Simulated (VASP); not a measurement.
Wanted: the native input for a VASP 6.6.1 run.

* Task: single point
* Functional: PBEsol
* Potentials or basis: VASP PAW PBE potentials, release 64 (Pa, Mn_pv, Ge_d)
* Cutoff: 500 eV
* k mesh: 8 × 8 × 10
* Occupations: gaussian, width 0.05 eV
* Spin: collinear spin, ferrimagnetic start
* Starting moments: [-0.33, 2.0, 0.0] μB
* Dipole correction: no
* Further INCAR settings: ALGO = Normal; EDIFF = 1e-06; NBANDS = 31

The structure of PaMnGe lies in POSCAR:

```
PaMnGe
1.0
    4.2571614381      0.0000000000      0.0000000000
   -2.1285807191      3.6868099534      0.0000000000
    0.0000000000      0.0000000000      3.3931187809
Pa Mn Ge
1 1 1
Direct
    0.0000000000      0.0000000000      0.0000000000
    0.6666666667      0.3333333333      0.5000000000
    0.3333333333      0.6666666667      0.5000000000
```

The input as run:

INCAR

```
  PREC = Accurate
  ENCUT = 500
  EDIFF = 1E-6
  ISMEAR = 0
  SIGMA = 0.05
  LREAL = False
  LASPH = True
  NELM = 200
  ALGO = Normal
  ISIF = 2
  LWAVE = False
  LCHARG = False
  ISPIN = 2
  MAGMOM = -0.33 2 0
  LORBIT = 11
  LMAXMIX = 6
  GGA = PS
  NBANDS = 31
  GGA_COMPAT = False
```

KPOINTS

```
Automatic mesh
0
Gamma
  8 8 10
```

Potentials or basis: VASP PAW PBE potentials, release 64 (Pa, Mn_pv, Ge_d).

Command:

```console
$ cat potpaw_PBE.64/Pa/POTCAR potpaw_PBE.64/Mn_pv/POTCAR potpaw_PBE.64/Ge_d/POTCAR > POTCAR
$ mpirun -np 1 vasp_std > vasp.out
```

It gave:

* Pressure: 0.0 GPa
* Net moment: 1.48 μB per cell
* Site moments: Pa -0.34; Mn +1.85; Ge -0.02 μB
* Valence electrons inside the program's atomic spheres: Pa 10.81; Mn 11.84; Ge 12.58

Caveat: the PAW data sets were made with another functional, which shifts forces and pressure a little.

It took 12 min on 1 thread of Intel Xeon 8259CL (shared host), peak memory 0.33 GiB.
